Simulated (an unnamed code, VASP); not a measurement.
# NaCl in VASP and in the unnamed code

```
Na Cl
1.0
     3.34547    0.00000    0.00000
    -1.67273    2.89726    0.00000
     0.00000    0.00000    5.56535
Na Cl
1 1
Direct
  0.00000 0.00000 0.50000
  0.00000 0.00000 0.00000
```

Alike in both runs: task relaxation of cell and atoms; functional PBE; k mesh 6 × 6 × 4; occupations gaussian, width 0.1 eV; no spin polarisation.

```csv
,VASP,unnamed code
version,VASP 6.6.1,unnamed code
potentials or method,"VASP PAW PBE potentials, release 64 (Na_pv, Cl), cutoff 600 eV","scalar-relativistic, plane waves, PAW"
valence electrons in the cell,14,16
```

The unnamed code gave:

| Quantity | Value |
| --- | --- |
| gap on the k mesh at the Fermi level, each at its own relaxed structure (eV) | 3.93 |
| relaxed volume (Å³/atom) | 64.06 |
| relaxed cell length with the largest relative difference (Å) | 5.442 |

Problem. Which values does VASP return?

Solution. gap on the k mesh at the Fermi level, each at its own relaxed structure (eV): 3.72; relaxed volume (Å³/atom): 55.34; relaxed cell length with the largest relative difference (Å): 5.068.

One of these differences is far larger than is usual between the two programs; its cause wasn't traced. VASP's potentials hold 14 valence electrons a cell and the unnamed code's 16, so a difference there can come from the potentials and not from the codes.

Noted on VASP's run: the volume moved by over 15 %.

Cost of the runs:

- unnamed code: 17 s of wall time on 1 thread of an Intel Xeon Platinum 8488C (Sapphire Rapids), started by `dft run input.yaml --threads 1 --pin off --max-ram 2048MiB --backend cpu --events-out ev --progress --plain --runs-dir out`.

Each run was timed once on a host shared with other jobs, which can slow it. The unnamed code's time covers its whole relaxation, of 18 steps. The unnamed code was a development build. These times show the scale of the cost.
